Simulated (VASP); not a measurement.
# YSi6O16 (a cell with a defect) in VASP: notebook, part 2 of 2

VASP 6.6.1. Earlier steps stand in the parts before.

**3. Single point, PBE, collinear spin**

Input file INCAR:

```
  PREC = Accurate
  ENCUT = 520
  EDIFF = 1E-6
  ISMEAR = -1
  SIGMA = 0.01
  LREAL = False
  LASPH = True
  NELM = 200
  ALGO = Normal
  ISIF = 2
  LWAVE = False
  LCHARG = True
  ISPIN = 2
  MAGMOM = 0 0 0 0 0 0 0 0 0 0.04 0.38 0 0 0 0.01 0 0 0 0 0.04 0.38 0 0
  LORBIT = 11
  NUPDOWN = 1.0
  LMAXMIX = 4
  GGA = PE
  LELF = True
  LVHAR = True
  NBANDS = 86
  NELECT = 135.0
  GGA_COMPAT = False
```

Input file KPOINTS:

```
Automatic mesh
0
Gamma
  1 1 1
```

Input file POSCAR:

```
YSi6O16
1.0
    0.0000000000      5.0813926900      7.0944098900
    5.0813926900      0.0000000000      7.0944098900
    5.0813926900      5.0813926900      0.0000000000
Si Y O
6 1 16
Direct
    0.2767588636      0.2498375772      0.4356857708
    0.8028099799      0.7180960998      0.9550884884
    0.6088406833      0.1242874690      0.6572829025
    0.4059366989      0.8497383775      0.3508997898
    0.8884566030      0.3629904815      0.8242143981
    0.1105600444     -0.0660379388      0.1544641107
    0.3378743048      0.5507194281     -0.1153405632
    0.0446115124      0.3468097650      0.5921524250
    0.6326515499      0.7569567657      0.1813296449
    0.5022348314      0.2410351644      0.8435922059
    0.9523315606      0.8890548864      0.3382184383
    0.4226633888      0.2329935485      0.5385122140
    0.9869961530      0.7250602955      0.9314608731
    0.2181668361      1.0018175847      0.2198434804
    0.6626243541      0.4653313077      0.8099602455
   -0.0053169464      0.1290013623     -0.0341086226
    0.3835258646      0.6808661495      0.5338296080
    0.3821179590      0.0053860924      0.4499169406
    0.8988985351      0.4870431706      0.9348849691
    0.2973244689      0.7361057978      1.0500298234
    0.7935998039      0.1429674420      0.5013334237
    0.2635691039      0.3854855607      0.2089991390
    0.6733413014      0.8837629390      0.7659097838
```

Potentials or basis: VASP PAW PBE potentials, release 64 (Si, Y_sv, O).

Run with:

```
$ cat potpaw_PBE.64/Si/POTCAR potpaw_PBE.64/Y_sv/POTCAR potpaw_PBE.64/O/POTCAR > POTCAR
$ mpirun -np 1 vasp_gam > vasp.out
```

OUTCAR:

```text
PREC = Accurate
   ENCUT = 520
   EDIFF = 1E-6
   ISMEAR = -1
   LREAL = False
   LASPH = True
   NELM = 200
   ISIF = 2
   ISPIN = 2
   LORBIT = 11
   NUPDOWN = 1.0
   GGA = PE
   NELECT = 135.0

 ion  position               nearest neighbor table
   1  0.277  0.250  0.436-  22 1.57  12 1.62  18 1.65   8 1.65   4 3.13
   2  0.803  0.718  0.955-  13 1.58  19 1.64  23 1.64   9 1.66   3 2.97   5 3.13   7 3.72
   3  0.609  0.124  0.657-  10 1.59  21 1.61  12 1.64  23 1.67   2 2.97   7 3.51
   4  0.406  0.850  0.351-  17 1.58  18 1.64  14 1.64   9 1.66   6 2.97   1 3.13   7 3.72
   5  0.888  0.363  0.824-  15 1.57  16 1.62  19 1.65   8 1.65   2 3.13
   6  0.111  0.934  0.154-  20 1.59  11 1.61  16 1.65  14 1.67   4 2.97   7 3.50
   7  0.338  0.551  0.885-  10 2.15  20 2.15  22 2.27  15 2.27  17 2.28  13 2.28   6 3.50   3 3.51
                             4 3.72   2 3.72
   8  0.045  0.347  0.592-   1 1.65   5 1.65
   9  0.633  0.757  0.181-   2 1.66   4 1.66
  10  0.502  0.241  0.844-   3 1.59   7 2.15
[... 418 lines left out ...]
 -----------------------------------------------------------------------------
  energy-cutoff  :      520.00
  volume of cell :      366.36
      direct lattice vectors                 reciprocal lattice vectors
     0.000000000  5.081392690  7.094409890    -0.098398221  0.098398221  0.070478025
     5.081392690  0.000000000  7.094409890     0.098398221 -0.098398221  0.070478025
     5.081392690  5.081392690  0.000000000     0.098398221  0.098398221 -0.070478025

 POSITION                                       TOTAL-FORCE (eV/Angst)
 -----------------------------------------------------------------------------------
      3.48341      3.62021      3.73589         0.034658      0.036751     -0.032847
      8.50211      8.93257     10.78993         0.010446      0.010298     -0.068752
      3.97147      6.43367      5.20111        -0.015307     -0.054022     -0.068630
      6.10091      3.84578      8.90827        -0.005628      0.012681      0.074150
      6.03265      8.70275      8.87828        -0.034901      0.033913      0.023399
      5.53072      1.34669      7.41027         0.020017     -0.058978      0.063599
[... 15 lines left out ...]
      3.02081      2.40130      4.60466        -0.034401     -0.078505      0.065958
      8.38263      7.31340     11.04674         0.000881     -0.019289      0.005499
 -----------------------------------------------------------------------------------
    total drift:                               -0.000043      0.000969      0.000052

  FREE ENERGIE OF THE ION-ELECTRON SYSTEM (eV)
  ---------------------------------------------------
  free  energy   TOTEN  =      -171.0457434946 eV

  energy  without entropy=     -171.0457434946  energy(sigma->0) =     -171.04574349

 total charge

# of ion       s       p       d       f       tot
--------------------------------------------------
    1        0.662   1.031   0.000   0.000   1.694
    2        0.660   1.009   0.000   0.000   1.669
    3        0.674   1.035   0.000   0.000   1.709
    4        0.660   1.009   0.000   0.000   1.669
    5        0.662   1.031   0.000   0.000   1.693
    6        0.674   1.035   0.000   0.000   1.709
[... 15 lines left out ...]
   22        1.561   3.606   0.000   0.000   5.166
   23        1.557   3.674   0.000   0.000   5.231
--------------------------------------------------
tot         31.113  70.738   1.039   0.177 103.068

 magnetization (x)

# of ion       s       p       d       f       tot
--------------------------------------------------
    1       -0.000  -0.000   0.000   0.000  -0.000
    2       -0.000  -0.000   0.000   0.000  -0.000
    3       -0.003  -0.004   0.000   0.000  -0.006
    4       -0.000  -0.000   0.000   0.000  -0.000
    5       -0.000  -0.000   0.000   0.000  -0.000
    6       -0.002  -0.004   0.000   0.000  -0.006
[... 15 lines left out ...]
   22        0.000   0.005   0.000   0.000   0.005
   23       -0.000  -0.000   0.000   0.000  -0.000
--------------------------------------------------
tot          0.015   0.829  -0.003   0.001   0.841
```

Run time: 2.9 min. Hardware: 1 thread of Intel Xeon 8481C, shared host; peak memory 0.77 GiB.

What came out:

* Free energy: -171.0457 eV
* Largest force: 0.108 eV/Å
* Net moment: 1.00 μB per cell
* Site moments: Si -0.00, -0.01 (each value once); Y -0.00; O -0.00, +0.04, +0.38, +0.00, +0.01 (each value once) μB
* Valence electrons inside the program's atomic spheres: Si 1.69, 1.67, 1.71 (each value once); Y 9.94; O 5.24, 5.23, 5.17, 5.02, 5.27, 5.15, 5.25 (each value once)

Forces in eV/Å, atoms in the order of the input:
```
Si   0.035  0.037 -0.033
Si   0.010  0.010 -0.069
Si  -0.015 -0.054 -0.069
Si  -0.006  0.013  0.074
Si  -0.035  0.034  0.023
Si   0.020 -0.059  0.064
Y    0.000  0.021 -0.001
O   -0.001  0.025 -0.001
O    0.000 -0.013 -0.003
O    0.078  0.012  0.012
O    0.049  0.008 -0.078
O   -0.009  0.026 -0.003
O   -0.013  0.052  0.081
O   -0.004 -0.016 -0.007
O    0.028 -0.073 -0.062
O    0.010  0.025  0.008
O    0.011  0.055 -0.080
O    0.001 -0.014  0.003
O   -0.004 -0.013 -0.002
O   -0.074  0.013 -0.011
O   -0.048  0.010  0.083
O   -0.034 -0.079  0.066
O    0.001 -0.019  0.005
```

Caveat: the k points lie up to 0.98 Å⁻¹ apart, too coarse for converged energies, forces and pressures; the cell carries a net charge on a neutralising background, which shifts energy and pressure; the total moment is fixed, so each spin has its own Fermi level and the state may be an excited one.
